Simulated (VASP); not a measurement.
# MgO2 (I4/mcm) in VASP: notebook, part 2 of 2

VASP 6.6.1.

### Step 3. Single point, r2SCAN

This run uses another cell than the first one, of 8.60 Å³/atom.

POSCAR

```
MgO2
1.0
   -2.1901111168      2.1901111168      2.6895569532
    2.1901111168     -2.1901111168      2.6895569532
    2.1901111168      2.1901111168     -2.6895569532
Mg O
2 4
Direct
    0.2500000000      0.2500000000      0.0000000000
    0.7500000000      0.7500000000      0.0000000000
    0.1197949079      0.6197949079      0.7395898158
    0.6197949079      0.8802050921      0.5000000000
    0.8802050921      0.3802050921      0.2604101842
    0.3802050921      0.1197949079      0.5000000000
```

INCAR.step1

```
SYSTEM = MgO2
ALGO = Normal
EDIFF = 1E-5
ENCUT = 660
GGA = PE
GGA_COMPAT = .False.
ISMEAR = 0
LASPH = .True.
LCHARG = .False.
LREAL = .False.
LWAVE = .True.
NBANDS = 23
NELM = 120
PREC = Accurate
SIGMA = 0.01
```

INCAR.step2

```
SYSTEM = MgO2
ALGO = Normal
EDIFF = 1E-6
ENCUT = 660
GGA_COMPAT = .False.
ISIF = 2
ISMEAR = 0
ISTART = 1
LASPH = .True.
LCHARG = .False.
LMIXTAU = .True.
LREAL = .False.
LWAVE = .False.
METAGGA = R2SCAN
NBANDS = 23
NELM = 120
PREC = Accurate
SIGMA = 0.01
```

KPOINTS

```
k-points
0
Gamma
  8 8 8
  0 0 0
```

Potentials or basis: VASP PAW PBE potentials, release 64 (Mg, O).

Started as:

```console
$ cat potpaw_PBE.64/Mg/POTCAR potpaw_PBE.64/O/POTCAR > POTCAR
$ cp INCAR.step1 INCAR
$ mpirun -np 1 vasp_std > vasp.out
$ cp INCAR.step2 INCAR
$ mpirun -np 1 vasp_std > vasp.out
```

OUTCAR:

```text
SYSTEM = MgO2
   EDIFF = 1E-6
   ENCUT = 660
   ISIF = 2
   ISMEAR = 0
   ISTART = 1
   LASPH = .True.
   LREAL = .False.
   METAGGA = R2SCAN
   NELM = 120
   PREC = Accurate

 ion  position               nearest neighbor table
   1  0.250  0.250  0.000-   5 2.20   4 2.20   3 2.20   5 2.20   6 2.20   6 2.20   3 2.20   4 2.20
                             2 2.69   2 2.69   2 3.10   2 3.10   2 3.10   2 3.10
   2  0.750  0.750  0.000-   6 2.20   5 2.20   3 2.20   4 2.20   5 2.20   4 2.20   6 2.20   3 2.20
                             1 2.69   1 2.69   1 3.10   1 3.10   1 3.10   1 3.10
   3  0.120  0.620  0.740-   5 1.48   1 2.20   1 2.20   2 2.20   2 2.20
   4  0.620  0.880  0.500-   6 1.48   2 2.20   1 2.20   2 2.20   1 2.20
   5  0.880  0.380  0.260-   3 1.48   2 2.20   1 2.20   2 2.20   1 2.20
   6  0.380  0.120  0.500-   4 1.48   1 2.20   2 2.20   1 2.20   2 2.20

  LATTYP: Found a body centered tetragonal cell.
 ALAT       =     4.3802222336
 C/A-ratio  =     1.2280458889

  Lattice vectors:

 A1 = (  -2.1901111168,   2.1901111168,   2.6895569532)
 A2 = (   2.1901111168,  -2.1901111168,   2.6895569532)
 A3 = (   2.1901111168,   2.1901111168,  -2.6895569532)

Analysis of symmetry for initial positions (statically):
=====================================================================
 Subroutine PRICEL returns:
 Original cell was already a primitive cell.

 Routine SETGRP: Setting up the symmetry group for a
 body centered tetragonal supercell.

 Subroutine GETGRP returns: Found 16 space group operations
 (whereof  8 operations were pure point group operations)
 out of a pool of 16 trial point group operations.

The static configuration has the point symmetry C_4h.
 The point group associated with its full space group is D_4h.

Analysis of symmetry for dynamics (positions and initial velocities):
=====================================================================
 Subroutine PRICEL returns:
 Original cell was already a primitive cell.

 Routine SETGRP: Setting up the symmetry group for a
 body centered tetragonal supercell.

 Subroutine GETGRP returns: Found 16 space group operations
 (whereof  8 operations were pure point group operations)
 out of a pool of 16 trial point group operations.

The dynamic configuration has the point symmetry C_4h.
 The point group associated with its full space group is D_4h.

 Subroutine INISYM returns: Found 16 space group operations
 (whereof  8 operations are pure point group operations),
 and found     1 'primitive' translations

----------------------------------------------------------------------------------------

                                     Primitive cell

  volume of cell :      51.6028

  direct lattice vectors                    reciprocal lattice vectors
    -2.190111117  2.190111117  2.689556953     0.000000000  0.228298919  0.185904225
     2.190111117 -2.190111117  2.689556953     0.228298919  0.000000000  0.185904225
     2.190111117  2.190111117 -2.689556953     0.228298919  0.228298919  0.000000000

  length of vectors
     4.102059240  4.102059240  4.102059240     0.294415993  0.294415993  0.322863427

  position of ions in fractional coordinates (direct lattice)
     0.250000000  0.250000000  0.000000000
[... 35 lines left out ...]

 Subroutine IBZKPT returns following result:
 ===========================================

 Found     59 irreducible k-points:

 Following reciprocal coordinates:
            Coordinates               Weight
  0.000000  0.000000  0.000000      1.000000
  0.125000  0.000000 -0.000000      8.000000
  0.250000  0.000000 -0.000000      8.000000
  0.375000  0.000000  0.000000      8.000000
  0.500000  0.000000 -0.000000      4.000000
  0.125000  0.125000 -0.000000      8.000000
[... 16 lines left out ...]
  0.250000  0.125000  0.125000     16.000000
  0.375000  0.125000  0.125000      8.000000
 [... further k-points ...]
   k-points           NKPTS =     59   k-points in BZ     NKDIM =     59   number of bands    NBANDS=     23
   number of dos      NEDOS =    301   number of ions     NIONS =      6
   total plane-waves  NPLWV =  46656
   dimension x,y,z NGX =    36 NGY =   36 NGZ =   36
   dimension x,y,z NGXF=    72 NGYF=   72 NGZF=   72
   ions per type =               2   4
   NGX,Y,Z   is equivalent  to a cutoff of  14.59, 14.59, 14.59 a.u.
   NGXF,Y,Z  is equivalent  to a cutoff of  29.18, 29.18, 29.18 a.u.
 SYSTEM =  MgO2
   PREC   = accura    normal or accurate (medium, high low for compatibility)
   ISTART =      1    job   : 0-new  1-cont  2-samecut
   ICHARG =      0    charge: 1-file 2-atom 10-const
   ISPIN  =      1    spin polarized calculation?
   LNONCOLLINEAR =      F non collinear calculations
   LSORBIT =      F    spin-orbit coupling
   LASPH  =      T    aspherical Exc in radial PAW
   ENCUT  =  660.0 eV  48.51 Ry    6.96 a.u.   8.59  8.59  8.59*2*pi/ulx,y,z
   NELM   =    120;   NELMIN=  2; NELMDL=  0     # of ELM steps
   EDIFF  = 0.1E-05   stopping-criterion for ELM
   LREAL  =      F    real-space projection
   EDIFFG = 0.1E-04   stopping-criterion for IOM
   NSW    =      0    number of steps for IOM
   IBRION =     -1    ionic relax: 0-MD 1-quasi-New 2-CG
   NFREE  =      0    steps in history (QN), initial steepest desc. (CG)
   ISIF   =      2    stress and relaxation
   ISYM   =      2    0-nonsym 1-usesym 2-fastsym
   POTIM  = 0.5000    time-step for ionic-motion
   TEBEG  =    0.0;   TEEND  =   0.0 temperature during run
   PSTRESS=    0.0 pullay stress
   NELECT =      28.0000    total number of electrons
   NUPDOWN=      -1.0000    fix difference up-down
   EMIN   =  10.00;   EMAX   =-10.00  energy-range for DOS
   EFERMI =   0.00;   METHOD = LEGACY
   ISMEAR =     0;   SIGMA  =   0.01  broadening in eV -4-tet -1-fermi 0-gaus
   EFERMI_NEDOS =   21; number of points for ismear=-14 and -15
   IALGO  =     38    algorithm
   IMIX   =      4    mixing-type and parameters
     AMIX     =   0.40;   BMIX     =  1.00
     AMIX_MAG =   1.60;   BMIX_MAG =  1.00
  volume/ion in A,a.u.               =       8.60        58.04
  Fermi-wavevector in a.u.,A,eV,Ry     =   1.335272  2.523299 24.258535  1.782952
  Thomas-Fermi vector in A             =   2.463989
   LORBIT       =      0    0 simple, 1 ext, 2 COOP (PROOUT), +10 PAW based schemes
   METAGGA = R2SCAN    functional components
   LHFCALC =     F    Hartree Fock is set to
   AEXX    =    0.0000 exact exchange contribution
   IVDW    =     0    specifies the selected vdW correction
   LEPSILON=     F    determine dielectric tensor
   LRPA    =     F    only Hartree local field effects (RPA)
 non-spin polarized calculation
 Gauss-broadening in eV      SIGMA  =   0.01
  energy-cutoff  :      660.00
  volume of cell :       51.60
 maximum number of plane-waves:      2009
 NGX is ok and might be reduce to    36
   NGX = 17   NGY = 17   NGZ = 17

 number of electron      27.9999992 magnetization

 Free energy of the ion-electron system (eV)
  ---------------------------------------------------
  ext. energy  EPLUGINS =         0.00000000
  ---------------------------------------------------
  free energy    TOTEN  =       -42.33564168 eV

  energy without entropy =      -42.33564168  energy(sigma->0) =      -42.33564168

 E-fermi :   4.8291     XC(G=0): -11.9632

 val. band max:        4.7644440613   @ k =   0.5000   0.5000   0.5000
 cond. band min:       8.2957068583   @ k =  -0.2500   0.2500   0.2500
 fundamental gap:      3.5312627970
 Fermi energy:         4.8291370292

 k-point     1 :       0.0000    0.0000    0.0000
  band No.  band energies     occupation
      1     -19.0808      2.00000
      2     -17.2433      2.00000
      3     -11.8569      2.00000
      4     -11.8569      2.00000
      5      -2.5930      2.00000
      6      -2.2872      2.00000
[... 613 lines left out ...]
     22      16.7584      0.00000
     23      21.0633      0.00000

 [... further k-points ...]
[... 5 lines left out ...]
  --------------------------------------------------------------------------------------
  -------------------------------------------------------------------------------------
  Total       -0.1018316     -0.1018316     -0.5426673      0.0000000      0.0000000      0.0000000
  in kB       -3.1616969     -3.1616969    -16.8488866      0.0000000      0.0000000      0.0000000
  external PRESSURE =      -7.7240935 kB  Pullay stress =       0.0000000 kB

 VOLUME and BASIS-vectors are now :
 -----------------------------------------------------------------------------
  energy-cutoff  :      660.00
  volume of cell :       51.60
      direct lattice vectors                 reciprocal lattice vectors
    -2.190111117  2.190111117  2.689556953     0.000000000  0.228298919  0.185904225
     2.190111117 -2.190111117  2.689556953     0.228298919  0.000000000  0.185904225
     2.190111117  2.190111117 -2.689556953     0.228298919  0.228298919  0.000000000

 POSITION                                       TOTAL-FORCE (eV/Angst)
 -----------------------------------------------------------------------------------
      0.00000      0.00000      1.34478         0.000000      0.000000      0.000000
      0.00000      0.00000      4.03434         0.000000      0.000000      0.000000
      2.71484      0.52473      0.00000         0.181246      0.181246      0.000000
      1.66538      0.52473      2.68956        -0.181246      0.181246     -0.000000
     -0.52473      1.66538      2.68956        -0.181246     -0.181246     -0.000000
      0.52473      1.66538      0.00000         0.181246     -0.181246      0.000000
 -----------------------------------------------------------------------------------
    total drift:                               -0.000000      0.000000      0.000000

  FREE ENERGIE OF THE ION-ELECTRON SYSTEM (eV)
  ---------------------------------------------------
  free  energy   TOTEN  =       -42.3356416759 eV

  energy  without entropy=      -42.3356416759  energy(sigma->0) =      -42.33564168
```

Wall time 8.4 min (1 thread of Intel Xeon 8481C, shared host); peak memory 0.26 GiB.

Results:

```
Free energy            : -42.3356 eV
Pressure               : -0.8 GPa
Largest force          : 0.256 eV/Å
Band gap on the k mesh : 3.53 eV (least direct gap 4.42 eV)
```

Forces on the atoms (eV/Å):
```
Mg   0.000  0.000  0.000
Mg   0.000  0.000  0.000
O    0.181  0.181  0.000
O   -0.181  0.181  0.000
O   -0.181 -0.181  0.000
O    0.181 -0.181  0.000
```

Stress tensor (GPa, compression positive):
```
-0.32  0.00  0.00
 0.00 -0.32  0.00
 0.00  0.00 -1.68
```

Caveat: the PAW data sets were made with another functional, which shifts forces and pressure a little.

### Step 4. Single point, r2SCAN

This run uses another cell than the first one, of 8.60 Å³/atom.

POSCAR is that of step 3.

INCAR.step1 is that of step 3.

Edit INCAR.step2 of step 3 so:

```diff
@@ -9,5 +9,7 @@
 LASPH = .True.
-LCHARG = .False.
+LCHARG = .True.
+LELF = .True.
 LMIXTAU = .True.
 LREAL = .False.
+LVHAR = .True.
 LWAVE = .False.
```

KPOINTS

```
k-points
0
Gamma
  6 6 6
  0 0 0
```

Started as:

```console
$ cat potpaw_PBE.64/Mg/POTCAR potpaw_PBE.64/O/POTCAR > POTCAR
$ cp INCAR.step1 INCAR
$ mpirun -np 1 vasp_std > vasp.out
$ cp INCAR.step2 INCAR
$ mpirun -np 1 vasp_std > vasp.out
```

It took 2.6 min on 1 thread of Intel Xeon 8481C, shared host; peak memory 0.23 GiB.

The run converged. Its results:

- Free energy: -42.3356 eV
- Pressure: -0.8 GPa
- Largest force: 0.256 eV/Å
- Band gap on the k mesh: 3.59 eV (least direct gap 4.39 eV)

Forces in eV/Å, atoms in the order of the input:
```
Mg   0.000  0.000  0.000
Mg   0.000  0.000  0.000
O    0.181  0.181  0.000
O   -0.181  0.181  0.000
O   -0.181 -0.181  0.000
O    0.181 -0.181  0.000
```

Stress tensor (GPa, compression positive):
```
-0.32  0.00  0.00
 0.00 -0.32  0.00
 0.00  0.00 -1.69
```

Levels at points of the mesh, in eV from the valence-band top:
```tsv
k point	band 12	band 13	band 14	band 15	band 16	band 17
(0.00, 0.00, 0.00)	-2.73	-2.73	-0.28	4.92	4.92	5.73
(0.50, 0.00, 0.00)	-2.07	-1.80	-1.80	3.80	3.80	8.95
(0.50, 0.50, 0.00)	-2.02	-1.73	-1.26	4.38	4.80	8.59
(0.50, 0.50, 0.50)	-1.28	-1.28	0.00	4.62	4.62	10.18
```

Caveat: the PAW data sets were made with another functional, which shifts forces and pressure a little.

### Step 5. Single point, PBE

This run uses another cell than the first one, of 8.94 Å³/atom.

INCAR

```
PREC = Accurate
ENCUT = 600
EDIFF = 1E-6
ISMEAR = 0
SIGMA = 0.01
LREAL = F
LASPH = T
NELM = 120
ALGO = Normal
ISIF = 2
LWAVE = F
LCHARG = F
GGA = PE
NBANDS = 23
GGA_COMPAT = F
```

KPOINTS

```
Automatic mesh
0
Gamma
  6 6 6
```

POSCAR

```
MgO2
1.0
   -2.2153298357      2.2153298357      2.7318988267
    2.2153298357     -2.2153298357      2.7318988267
    2.2153298357      2.2153298357     -2.7318988267
Mg O
2 4
Direct
    0.2500000000      0.2500000000      0.0000000000
    0.7500000000      0.7500000000      0.0000000000
    0.1196699272      0.6196699272      0.7393398543
    0.6196699272      0.8803300728      0.5000000000
    0.8803300728      0.3803300728      0.2606601457
    0.3803300728      0.1196699272      0.5000000000
```

Started as:

```console
$ cat potpaw_PBE.64/Mg/POTCAR potpaw_PBE.64/O/POTCAR > POTCAR
$ mpirun -np 1 vasp_std > vasp.out
```

It took 43 s on 1 thread of Intel Xeon 8481C, shared host; peak memory 0.22 GiB.

The run converged. Its results:

```yaml
Free_energy: -31.8019 eV
Pressure: -0.6 GPa
Largest_force: 0.158 eV/Å
Band_gap_on_the_k_mesh: 2.76 eV (least direct gap 3.54 eV)
```

Forces on the atoms (eV/Å):
```
Mg   0.000  0.000  0.000
Mg   0.000  0.000  0.000
O    0.112  0.112  0.000
O   -0.112  0.112  0.000
O   -0.112 -0.112  0.000
O    0.112 -0.112  0.000
```

Stress tensor (GPa, compression positive):
```
-0.38  0.00  0.00
 0.00 -0.38  0.00
 0.00  0.00 -1.12
```

Levels at points of the mesh, in eV from the valence-band top:
```tsv
k point	band 11	band 12	band 13	band 14	band 15	band 16	band 17	band 18
(0.00, 0.00, 0.00)	-3.99	-2.59	-2.59	-0.26	4.03	4.03	4.51	9.37
(0.50, 0.00, 0.00)	-1.96	-1.96	-1.70	-1.70	2.98	2.98	7.63	7.63
(0.50, 0.50, 0.00)	-3.11	-1.88	-1.60	-1.18	3.54	3.94	7.42	7.46
(0.50, 0.50, 0.50)	-3.43	-1.20	-1.20	0.00	3.76	3.76	8.74	9.20
```

A k mesh can miss the band edges.

### Step 6. Single point, r2SCAN (8.34 Å³/atom)

This run uses another cell than the first one, of 8.34 Å³/atom.

POSCAR

```
MgO2
1.0
   -2.1679872697      2.1679872697      2.6623878537
    2.1679872697     -2.1679872697      2.6623878537
    2.1679872697      2.1679872697     -2.6623878537
Mg O
2 4
Direct
    0.2500000000      0.2500000000      0.0000000000
    0.7500000000      0.7500000000      0.0000000000
    0.1197949079      0.6197949079      0.7395898158
    0.6197949079      0.8802050921      0.5000000000
    0.8802050921      0.3802050921      0.2604101842
    0.3802050921      0.1197949079      0.5000000000
```

INCAR.step1

```
ALGO = Normal
EDIFF = 1E-5
ENCUT = 660
GGA = PE
GGA_COMPAT = False
ISMEAR = 0
LASPH = True
LCHARG = False
LREAL = False
LWAVE = True
NBANDS = 23
NELM = 120
PREC = Accurate
SIGMA = 0.01
```

INCAR.step2

```
ALGO = Normal
EDIFF = 1E-6
ENCUT = 660
GGA_COMPAT = False
ISIF = 2
ISMEAR = 0
ISTART = 1
LASPH = True
LCHARG = False
LMIXTAU = True
LREAL = False
LWAVE = False
METAGGA = R2SCAN
NBANDS = 23
NELM = 120
PREC = Accurate
SIGMA = 0.01
```

KPOINTS

```
k-points
0
Gamma
  6 6 6
```

Potentials or basis: VASP PAW PBE potentials, release 64 (Mg, O).

Started as:

```console
$ cat potpaw_PBE.64/Mg/POTCAR potpaw_PBE.64/O/POTCAR > POTCAR
$ cp INCAR.step1 INCAR
$ mpirun -np 1 vasp_std > vasp.out
$ cp INCAR.step2 INCAR
$ mpirun -np 1 vasp_std > vasp.out
```

Wall time 1.9 min (1 thread of Intel Xeon 8481C, shared host); peak memory 0.24 GiB.

It converged, with:

```yaml
Free_energy: -42.3119 eV
Pressure: 4.7 GPa
Largest_force: 0.459 eV/Å
Band_gap_on_the_k_mesh: 3.75 eV (least direct gap 4.57 eV)
```

Forces on the atoms (eV/Å):
```
Mg   0.000  0.000  0.000
Mg   0.000  0.000  0.000
O    0.324  0.324  0.000
O   -0.324  0.324  0.000
O   -0.324 -0.324  0.000
O    0.324 -0.324  0.000
```

Stress tensor (GPa, compression positive):
```
5.97 0.00 0.00
0.00 5.97 0.00
0.00 0.00 2.25
```

Levels at points of the mesh, in eV from the valence-band top:
```csv
k point,band 12,band 13,band 14,band 15,band 16,band 17
"(0.00, 0.00, 0.00)",-2.84,-2.84,-0.30,5.10,5.10,5.96
"(0.50, 0.00, 0.00)",-2.15,-1.88,-1.88,3.96,3.96,9.19
"(0.50, 0.50, 0.00)",-2.09,-1.81,-1.31,4.55,4.98,8.76
"(0.50, 0.50, 0.50)",-1.34,-1.34,0.00,4.81,4.81,10.45
```

Caveat: the cell stands under pressure; the PAW data sets were made with another functional, which shifts forces and pressure a little.

### Step 7. Overview

| level | cell | k mesh | cutoff (eV) | gap on the mesh (eV) | pressure (GPa) | largest force (eV/Å) |
| --- | --- | --- | --- | --- | --- | --- |
| PBE | a = 4.115 Å, angles 115.6, 115.6, 97.8°, 6 atoms, atomic positions A | 6 × 6 × 6 | 600 | 2.91 | 4.3 | 0.34 |
| r2SCAN | a = 4.102 Å, angles 115.5, 115.5, 98.1°, 6 atoms, atomic positions B | 8 × 8 × 8 | 660 | 3.53 | -0.8 | 0.26 |
| r2SCAN | a = 4.102 Å, angles 115.5, 115.5, 98.1°, 6 atoms, atomic positions B | 6 × 6 × 6 | 660 | 3.59 | -0.8 | 0.26 |
| PBE | a = 4.157 Å, angles 115.6, 115.6, 97.8°, 6 atoms, atomic positions A | 6 × 6 × 6 | 600 | 2.76 | -0.6 | 0.16 |
| r2SCAN | a = 4.061 Å, angles 115.5, 115.5, 98.1°, 6 atoms, atomic positions B | 6 × 6 × 6 | 660 | 3.75 | 4.7 | 0.46 |

Alike in all rows: task single point; potentials or basis VASP PAW PBE potentials, release 64 (Mg, O); no spin polarisation; smearing gaussian 0.01 eV.

Caveats: the PAW data sets were made with another functional, which shifts forces and pressure a little (at least some runs); the cell stands under pressure (at least some runs).

Absolute energies hang on the potentials; compare differences alone.
